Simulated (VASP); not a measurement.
Runs of VASP 6.6.1 on C. The structure is that of space group P6_3/mmc (No. 194), or close to it. The cells are those of the table. 

```tsv
task	cell	gap on the mesh (eV)	pressure (GPa)
relaxation of shape and atoms at fixed volume	relaxed from a = 2.011, b = 2.011, c = 1.822 Å, angles 90.0, 90.0, 120.0°, 2 atoms	none	592.7
relaxation of shape and atoms at fixed volume	relaxed from a = 2.126, b = 2.126, c = 1.926 Å, angles 90.0, 90.0, 120.0°, 2 atoms	none	315.0
single point	a = 2.316, b = 2.316, c = 2.123 Å, angles 90.0, 90.0, 120.0°, 2 atoms	none	71.4
single point	a = 2.454, b = 2.454, c = 2.224 Å, angles 90.0, 90.0, 120.0°, 2 atoms	none	(a)
```

Alike in all rows: level LDA; potentials or basis VASP PAW LDA potentials, release 64 (C); no spin polarisation; k mesh 23 × 23 × 12; cutoff (eV) 600; smearing fermi-dirac 0.05 eV.

Question: Fill in the values left out.

Answer: (a) 0.5.

Caveats: the cell stands under pressure (at least some runs).

A gap of «none» marks levels without a gap at the run's occupations.

Wall time of the runs with 2 atoms in the input: LDA single point (2 runs), 26 s each; LDA cell relaxation (2 runs), 48 s each. They ran on one MPI rank of Intel Xeon (Emerald Rapids) or Intel Xeon 8481C. Launch command: `mpirun -np 1 vasp_std > vasp.out`. This isn't a like-for-like benchmark. The hosts were shared with other jobs.
